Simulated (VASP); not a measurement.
Here is a VASP 6.6.1 calculation.

File INCAR:

```
  ALGO = Normal
  EDIFF = 1E-6
  ENCUT = 500
  GGA_COMPAT = F
  ISIF = 2
  ISMEAR = 0
  LASPH = T
  LCHARG = F
  LREAL = F
  LWAVE = F
  NBANDS = 21
  NELM = 120
  PREC = Accurate
  SIGMA = 0.05
```

The input KPOINTS:

```
k-points
0
Gamma
  12 12 7
```

Contents of POSCAR:

```
Ru
1.0
    2.7761117499      0.0000000000      0.0000000000
   -1.3880558750      2.4041837736      0.0000000000
    0.0000000000      0.0000000000      4.3931676036
Ru
2
Direct
    0.3333333333      0.6666666667      0.2500000000
    0.6666666667      0.3333333333      0.7500000000
```

Potentials or basis: VASP PAW LDA potentials, release 64 (Ru_pv).

Launch:

```console
$ cat potpaw_LDA.64/Ru_pv/POTCAR > POTCAR
$ mpirun -np 1 vasp_std > vasp.out
```

(1) Estimate the pressure.

(2) Predict the band gap on the k mesh.

Answers

(1) -31.3 GPa.

(2) zero (bands 14 and 15 overlap by 2.63 eV).

Caveat: the cell stands under tension.

Time and hardware: the LDA single point behind this (2 atoms in its input) needed 31 s on one MPI rank of Intel Xeon 8481C. The host was shared with other jobs, which can slow a run.
